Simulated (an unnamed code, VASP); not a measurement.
# Two plane-wave programs on Ta2Ga

```
CELL_PARAMETERS angstrom
0.00000 3.87853 3.87853
3.87853 0.00000 3.87853
3.87853 3.87853 0.00000
ATOMIC_POSITIONS crystal
Ta 0.12500 0.12500 0.12500
Ta 0.62500 0.12500 0.12500
Ta 0.12500 0.12500 0.62500
Ta 0.12500 0.62500 0.12500
Ga 0.50000 0.50000 0.50000
Ga 0.75000 0.75000 0.75000
```

Alike in both runs: task relaxation of cell and atoms; functional PBE; k mesh 8 × 8 × 8; occupations gaussian, width 0.1 eV; no spin polarisation.

|  | VASP | unnamed code |
| --- | --- | --- |
| version | VASP 6.6.1 | unnamed code |
| potentials or method | VASP PAW PBE potentials, release 64 (Ta_pv, Ga_d) | scalar-relativistic, plane waves, PAW |
| plane-wave cutoff (eV) | 600 | 420 |
| valence electrons in the cell | 70 | 78 |

VASP gave:

| Property | Result |
| --- | --- |
| gap on the k mesh at the Fermi level, each at its own relaxed structure (eV) | none |
| relaxed volume (Å³/atom) | 19.32 |
| relaxed length of the cell vector where the two differ most in proportion (Å) | 5.473 |

Task: Which values does the unnamed code return?

Result: gap on the k mesh at the Fermi level, each at its own relaxed structure (eV): none; relaxed volume (Å³/atom): 19.30; relaxed length of the cell vector where the two differ most in proportion (Å): 5.471.

A gap of «none» marks a metal or a gap that the smearing closes. VASP's potentials hold 70 valence electrons a cell and the unnamed code's 78, so a difference there can come from the potentials and not from the codes.

Neither program's run includes spin-orbit coupling.

How long it took:

|  | VASP | unnamed code |
| --- | --- | --- |
| wall time | not given | 38 s |
| run on | 1 core | 1 thread |
| processor | Intel Xeon Platinum 8559C (Emerald Rapids) | Arm Neoverse V1 |
| launch command | `mpirun -np 1 vasp_std > vasp.out` | `dft run input.yaml --threads 1 --pin off --max-ram 2560MiB --backend cpu --events-out ev --progress --plain --runs-dir out` |

Each time is that of a single run on a shared host, so it is rough. The unnamed code's time covers its whole relaxation, of 4 steps. The unnamed code was a development build. These times show the scale of the cost.
